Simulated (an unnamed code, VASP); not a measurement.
## Os3N2 in VASP and in the unnamed code

```
Os N
1.0
     3.39749    0.00000    0.00000
    -1.69875    2.94231    0.00000
     0.00000    0.00000    5.28594
Os N
3 2
Direct
  0.00000 0.00000 0.00000
  0.33333 0.66667 0.64500
  0.66667 0.33333 0.35500
  0.33333 0.66667 0.24500
  0.66667 0.33333 0.75500
```

Alike in both runs: task relaxation of cell and atoms; functional PBE; k mesh 6 × 6 × 4; occupations gaussian, width 0.1 eV; no spin polarisation.

|  | VASP | unnamed code |
| --- | --- | --- |
| version | VASP 6.6.1 | unnamed code |
| potentials or method | VASP PAW PBE potentials, release 64 (Os, N) | scalar-relativistic, plane waves, PAW |
| plane-wave cutoff (eV) | 600 | 420 |
| valence electrons in the cell | 34 | 58 |

|  | VASP | unnamed code | unnamed code less VASP |
| --- | --- | --- | --- |
| gap on the k mesh at the Fermi level, each at its own relaxed structure (eV) | none | none | - |
| relaxed volume (Å³/atom) | 11.03 | 12.44 | +1.405 |
| relaxed length of the cell vector where the two differ most in proportion (Å) | 8.290 | 6.987 | -1.3036 |

A gap of «none» marks a metal or a gap that the smearing closes. One of these differences is far larger than is usual between the two programs; its cause wasn't traced. VASP's potentials hold 34 valence electrons a cell and the unnamed code's 58, so a difference there can come from the potentials and not from the codes.

Neither program's run includes spin-orbit coupling.

How long it took:

|  | VASP | unnamed code |
| --- | --- | --- |
| wall time | not given | 45 s |
| run on | 1 core | 1 thread |
| processor | virtual AMD Turin | Arm Neoverse V2 |
| launch command | `mpirun -np 1 vasp_std > vasp.out` | `dft run input.yaml --threads 1 --pin off --max-ram 2560MiB --backend cpu --events-out ev --progress --plain --runs-dir out` |

Each time is that of a single run on a host shared with other jobs, which can slow it. The unnamed code's time covers its whole relaxation, of 21 steps. The unnamed code was a development build.
